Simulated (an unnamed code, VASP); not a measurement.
# Cl in VASP and in the unnamed code

Contents of INCAR:

```
SYSTEM = Cl
PREC     = Accurate       ! precision mode
ENCUT    = 520            ! plane-wave cutoff, eV
EDIFF    = 1E-6           ! SCF threshold, eV
ISMEAR   = -1             ! smearing method
SIGMA    = 0.05           ! smearing width, eV
LREAL    = .False.        ! projectors in reciprocal space
LASPH    = .True.         ! aspherical terms in the spheres
NELM     = 100            ! most SCF steps
ALGO     = Normal         ! electronic algorithm
ISIF     = 2              ! what is computed and relaxed
LWAVE    = .False.        ! write WAVECAR
LCHARG   = .True.         ! write CHGCAR
GGA      = PE             ! functional
LELF     = .True.         ! ELF
LVHAR    = .True.       
NBANDS   = 10             ! bands
```

Contents of KPOINTS:

```
Automatic mesh
0
Gamma
  18 18 18
  0 0 0
```

File POSCAR:

```
Cl
1.0
    2.8364192157      0.0000000000      0.0000000000
    0.0000000000      2.8364192157      0.0000000000
    0.0000000000      0.0000000000      2.8364192157
Cl
1
Direct
    0.0000000000      0.0000000000      0.0000000000
```

Input for the unnamed code:

```yaml
crystal:
  lattice:
    - [2.8364192157, 0.0, 0.0]
    - [0.0, 2.8364192157, 0.0]
    - [0.0, 0.0, 2.8364192157]
  atoms:
    - { symbol: Cl, position: [0.0, 0.0, 0.0] }
kpoints:
  mp_grid: { grid: [18, 18, 18] }
scf:
  occupations: { method: fermi_dirac, width: 0.05 }
hamiltonian:
  xc: pbe
  pseudopotentials: { kind: all_electron, lapw: { basis_error: 0.0005 } }
output:
  forces: true
  stress: true
  eigenvalues: true
```

Change from the starting cell: volume scaled by 0.975.

Alike in both runs: task single point; functional PBE; k mesh 18 × 18 × 18; occupations fermi-dirac, width 0.05 eV; no spin polarisation.

|  | VASP | unnamed code |
| --- | --- | --- |
| version | VASP 6.6.1 | unnamed code |
| potentials or method | VASP PAW PBE potentials, release 64 (Cl), cutoff 520 eV | all-electron LAPW, scalar-relativistic |

VASP gave:

- pressure (GPa): 0.8

**Question.** What did the unnamed code give for the same quantities?

**Answer.** Pressure (GPa): 1.0.

The unnamed code ran all-electron here, and VASP with PAW potentials.
